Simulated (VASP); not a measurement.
Wanted: the native input for a VASP 6.6.1 run.

* Task: single point
* Functional: PBE
* Potentials or basis: VASP PAW PBE potentials, release 64 (Sn_d, O)
* Cutoff: 600 eV
* k mesh: 5 × 5 × 7
* Occupations: gaussian, width 0.01 eV
* Spin: no spin polarisation
* Dipole correction: no
* Further INCAR settings: ALGO = Normal; EDIFF = 1e-06; NBANDS = 35

The structure of SnO2 lies in POSCAR:

```
SnO2
1.0
    4.7380000000      0.0000000000      0.0000000000
    0.0000000000      4.7380000000      0.0000000000
    0.0000000000      0.0000000000      3.1865000000
Sn O
2 4
Direct
    0.0000000000      0.0000000000      0.0000000000
    0.5000000000      0.5000000000      0.5000000000
    0.3071000000      0.3071000000      0.0000000000
    0.1929000000      0.8071000000      0.5000000000
    0.6929000000      0.6929000000      0.0000000000
    0.8071000000      0.1929000000      0.5000000000
```

The input as run:

INCAR

```
SYSTEM = SnO2
PREC = Accurate
ENCUT = 600
EDIFF = 1E-6
ISMEAR = 0
SIGMA = 0.01
LREAL = .FALSE.
LASPH = .TRUE.
NELM = 120
ALGO = Normal
ISIF = 2
LWAVE = .FALSE.
LCHARG = .FALSE.
GGA = PE
NBANDS = 35
GGA_COMPAT = .FALSE.
```

KPOINTS

```
Automatic mesh
0
G
  5 5 7
  0 0 0
```

Potentials or basis: VASP PAW PBE potentials, release 64 (Sn_d, O).

Run with:

```console
$ cat potpaw_PBE.64/Sn_d/POTCAR potpaw_PBE.64/O/POTCAR > POTCAR
$ mpirun -np 1 vasp_std > vasp.out
```

It gave:

* Pressure: 11.6 GPa
* Largest force: 0.293 eV/Å
* Band gap on the k mesh: 1.27 eV

Caveat: the cell stands under pressure; spin-orbit coupling is left out, which moves the levels of the heavy elements.

It took 2.6 min on 1 thread of Intel(R) Xeon(R) Processor (Emerald Rapids), on a shared host, peak memory 0.23 GiB.
